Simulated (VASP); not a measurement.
# MgS (F-43m) in VASP: settings compared, part 2 of 2

VASP 6.6.1.

### Step 3. Single point, PBEsol

File INCAR:

```
PREC = Accurate
ENCUT = 600
EDIFF = 1E-6
ISMEAR = 0
SIGMA = 0.01
LREAL = False
LASPH = True
NELM = 120
ALGO = Normal
ISIF = 2
LWAVE = False
LCHARG = True
GGA = PS
LELF = True
LVHAR = True
NBANDS = 11
GGA_COMPAT = False
```

File KPOINTS:

```
Automatic mesh
0
Gamma
  8 8 8
```

File POSCAR:

```
MgS
1.0
    0.0000000000      2.8258920370      2.8258920370
    2.8258920370      0.0000000000      2.8258920370
    2.8258920370      2.8258920370      0.0000000000
Mg S
1 1
Direct
    0.0000000000      0.0000000000      0.0000000000
    0.7500000000      0.7500000000      0.7500000000
```

Potentials or basis: VASP PAW PBE potentials, release 64 (Mg, S).

The run is started by

```
cat potpaw_PBE.64/Mg/POTCAR potpaw_PBE.64/S/POTCAR > POTCAR
mpirun -np 1 vasp_std > vasp.out
```

OUTCAR:

```text
PREC = Accurate
   ENCUT = 600
   EDIFF = 1E-6
   ISMEAR = 0
   LREAL = False
   LASPH = True
   NELM = 120
   ISIF = 2
   GGA = PS

 ion  position               nearest neighbor table
   1  0.000  0.000  0.000-   2 2.45   2 2.45   2 2.45   2 2.45
   2  0.750  0.750  0.750-   1 2.45   1 2.45   1 2.45   1 2.45

  LATTYP: Found a face centered cubic cell.
 ALAT       =     5.6517840740

  Lattice vectors:

 A1 = (   0.0000000000,   2.8258920370,   2.8258920370)
[... 521 lines left out ...]

------------------------ aborting loop because EDIFF is reached ----------------------------------------

  FORCE on cell =-STRESS in cart. coord.  units (eV):
  Direction    XX          YY          ZZ          XY          YZ          ZX
  --------------------------------------------------------------------------------------
  -------------------------------------------------------------------------------------
  Total       -0.0202092     -0.0202092     -0.0202092     -0.0000000      0.0000000      0.0000000
  in kB       -0.7174017     -0.7174017     -0.7174017     -0.0000000      0.0000000      0.0000000
  external PRESSURE =      -0.7174017 kB  Pullay stress =       0.0000000 kB

 VOLUME and BASIS-vectors are now :
 -----------------------------------------------------------------------------
  energy-cutoff  :      600.00
  volume of cell :       45.13
      direct lattice vectors                 reciprocal lattice vectors
     0.000000000  2.825892037  2.825892037    -0.176935280  0.176935280  0.176935280
     2.825892037  0.000000000  2.825892037     0.176935280 -0.176935280  0.176935280
     2.825892037  2.825892037  0.000000000     0.176935280  0.176935280 -0.176935280

 POSITION                                       TOTAL-FORCE (eV/Angst)
 -----------------------------------------------------------------------------------
      0.00000      0.00000      0.00000         0.000000     -0.000000     -0.000000
      4.23884      4.23884      4.23884        -0.000000      0.000000      0.000000
 -----------------------------------------------------------------------------------
    total drift:                                0.000000      0.000000      0.000000

  FREE ENERGIE OF THE ION-ELECTRON SYSTEM (eV)
  ---------------------------------------------------
  free  energy   TOTEN  =        -8.9180645118 eV

  energy  without entropy=       -8.9180645118  energy(sigma->0) =       -8.91806451
```

OSZICAR:

```text
N       E                     dE             d eps       ncg     rms          rms(c)
DAV:   1     0.262691186928E+02    0.26269E+02   -0.36619E+03   646   0.646E+02
DAV:   2    -0.719733823948E+01   -0.33466E+02   -0.32001E+02   786   0.102E+02
DAV:   3    -0.938353664510E+01   -0.21862E+01   -0.21827E+01   789   0.285E+01
DAV:   4    -0.940139198242E+01   -0.17855E-01   -0.17853E-01   779   0.311E+00
DAV:   5    -0.940156605354E+01   -0.17407E-03   -0.17407E-03   818   0.300E-01    0.374E+00
DAV:   6    -0.895620674426E+01    0.44536E+00   -0.10960E+00   692   0.384E+00    0.272E+00
DAV:   7    -0.891685764995E+01    0.39349E-01   -0.23080E-01   769   0.191E+00    0.205E+00
DAV:   8    -0.891868253346E+01   -0.18249E-02   -0.14838E-02   722   0.738E-01    0.105E+00
DAV:   9    -0.891797713512E+01    0.70540E-03   -0.18121E-03   731   0.212E-01    0.358E-01
DAV:  10    -0.891805257107E+01   -0.75436E-04   -0.23323E-04   731   0.741E-02    0.314E-02
DAV:  11    -0.891806511483E+01   -0.12544E-04   -0.12234E-05   749   0.184E-02    0.510E-02
DAV:  12    -0.891806451178E+01    0.60305E-06   -0.13592E-06   760   0.511E-03
   1 F= -.89180645E+01 E0= -.89180645E+01  d E =-.808756E-12
```

Run time: 15 s. Hardware: 1 thread of Intel Xeon 8481C, shared host; peak memory 0.18 GiB.

Results:

```yaml
Free_energy: -8.9181 eV
Pressure: -0.1 GPa
Band_gap_on_the_k_mesh: 3.32 eV
```

Levels at points of the mesh, in eV from the valence-band top:
| k point | band 1 | band 2 | band 3 | band 4 | band 5 | band 6 | band 7 | band 8 | band 9 |
| --- | --- | --- | --- | --- | --- | --- | --- | --- | --- |
| (0.00, 0.00, 0.00) | -11.29 | 0.00 | 0.00 | 0.00 | 3.32 | 7.89 | 7.89 | 7.89 | 10.79 |
| (0.50, 0.00, 0.00) | -10.59 | -3.20 | -0.33 | -0.33 | 5.01 | 7.55 | 7.55 | 8.45 | 12.75 |
| (0.50, 0.50, 0.00) | -10.36 | -2.87 | -1.06 | -1.06 | 3.71 | 5.55 | 11.08 | 12.20 | 12.20 |

Caveat: the PAW data sets were made with another functional, which shifts forces and pressure a little.

### Step 4. Single point, r2SCAN

POSCAR is that of step 3.

File INCAR.step1:

```
PREC = Accurate ; ENCUT = 660
ISMEAR = 0 ; SIGMA = 0.02
LREAL = F ; LASPH = T
NELM = 120 ; NBANDS = 11
GGA = PE ; ALGO = Normal
EDIFF = 1E-5 ; LWAVE = T
LCHARG = F ; GGA_COMPAT = F
```

File INCAR.step2:

```
PREC = Accurate ; ENCUT = 660
EDIFF = 1E-6 ; ISMEAR = 0
SIGMA = 0.02 ; LREAL = F
LASPH = T ; NELM = 120
ALGO = Normal ; ISIF = 2
LWAVE = F ; LCHARG = F
METAGGA = R2SCAN ; LMIXTAU = T
NBANDS = 11 ; ISTART = 1
GGA_COMPAT = F
```

KPOINTS is that of step 3.

The run is started by

```
cat potpaw_PBE.64/Mg/POTCAR potpaw_PBE.64/S/POTCAR > POTCAR
cp INCAR.step1 INCAR
mpirun -np 1 vasp_std > vasp.out
cp INCAR.step2 INCAR
mpirun -np 1 vasp_std > vasp.out
```

It took 71 s on 1 thread of Intel Xeon 8481C, shared host; peak memory 0.22 GiB.

The run converged. Its results:

```yaml
Free_energy: -15.4515 eV
Pressure: 0.1 GPa
Band_gap_on_the_k_mesh: 4.16 eV
```

Levels at points of the mesh, in eV from the valence-band top:
| k point | band 2 | band 3 | band 4 | band 5 | band 6 | band 7 |
| --- | --- | --- | --- | --- | --- | --- |
| (0.00, 0.00, 0.00) | 0.00 | 0.00 | 0.00 | 4.16 | 8.61 | 8.61 |
| (0.50, 0.00, 0.00) | -3.17 | -0.33 | -0.33 | 5.81 | 8.22 | 8.22 |
| (0.50, 0.50, 0.00) | -2.83 | -1.06 | -1.06 | 4.32 | 6.27 | 12.19 |

Caveat: the PAW data sets were made with another functional, which shifts forces and pressure a little. A k mesh can miss the band edges.

### Step 5. Relaxation of cell and atoms, PBEsol

File INCAR:

```
ALGO = Normal ; EDIFF = 1E-7
EDIFFG = -0.001 ; ENCUT = 600
GGA = PS ; GGA_COMPAT = F
IBRION = 2 ; ISIF = 3
ISMEAR = 0 ; LASPH = T
LCHARG = F ; LREAL = F
LWAVE = F ; NELM = 120
NELMIN = 4 ; NSW = 80
PREC = Accurate ; SIGMA = 0.01
```

File KPOINTS:

```
k-points
0
Gamma
  8 8 8
```

POSCAR is that of step 4.

The run is started by

```
cat potpaw_PBE.64/Mg/POTCAR potpaw_PBE.64/S/POTCAR > POTCAR
mpirun -np 1 vasp_std > vasp.out
```

Wall time 18 s (1 thread of Intel Xeon 8481C, shared host); peak memory 0.19 GiB.

It converged, with:

- Free energy: -8.9181 eV
- Relaxed volume: 22.54 Å³/atom
- Relaxed cell: a = 3.995 Å, b = 3.995 Å, c = 3.995 Å, α = 60.00°, β = 60.00°, γ = 60.00°
- Space group after relaxing (to 0.1 Å): F-43m (No. 216)
- Energy gained by relaxing: 0.0 meV/atom
- Ionic steps: 3
- Pressure after relaxing: 0.0 GPa
- Band gap on the k mesh: 3.33 eV

Final structure:
```
Mg S
1.0
     0.00000    2.82478    2.82478
     2.82478    0.00000    2.82478
     2.82478    2.82478    0.00000
Mg S
1 1
Cartesian
  0.0000 0.0000 0.0000
  4.2372 4.2372 4.2372
```

Levels at points of the mesh, in eV from the valence-band top:
| k point | band 1 | band 2 | band 3 | band 4 | band 5 | band 6 | band 7 | band 8 |
| --- | --- | --- | --- | --- | --- | --- | --- | --- |
| (0.00, 0.00, 0.00) | -11.29 | 0.00 | 0.00 | 0.00 | 3.33 | 7.89 | 7.89 | 7.89 |
| (0.50, 0.00, 0.00) | -10.59 | -3.21 | -0.33 | -0.33 | 5.02 | 7.55 | 7.55 | 8.45 |
| (0.50, 0.50, 0.00) | -10.36 | -2.87 | -1.06 | -1.06 | 3.70 | 5.55 | 11.09 | 12.21 |

Caveat: the PAW data sets were made with another functional, which shifts forces and pressure a little.

### Step 6. Summary

| task | level | cell | cutoff (eV) | smearing | gap on the mesh (eV) | pressure (GPa) |
| --- | --- | --- | --- | --- | --- | --- |
| relaxation of cell and atoms | PBEsol | relaxed to 1 GPa | 600 | gaussian 0.01 eV | 3.41 | 1.0 |
| single point | PBEsol | as given | 600 | gaussian 0.01 eV | 3.32 | -0.1 |
| single point | r2SCAN | as given | 660 | gaussian 0.02 eV | 4.16 | 0.1 |
| relaxation of cell and atoms | PBEsol | relaxed | 600 | gaussian 0.01 eV | 3.33 | 0.0 |

Alike in all rows: potentials or basis VASP PAW PBE potentials, release 64 (Mg, S); no spin polarisation; k mesh 8 × 8 × 8.

Caveats: the PAW data sets were made with another functional, which shifts forces and pressure a little; the cell is relaxed towards a set pressure, so the run minimises the enthalpy, not the energy (at least some runs).

Absolute energies hang on the potentials; compare differences alone.
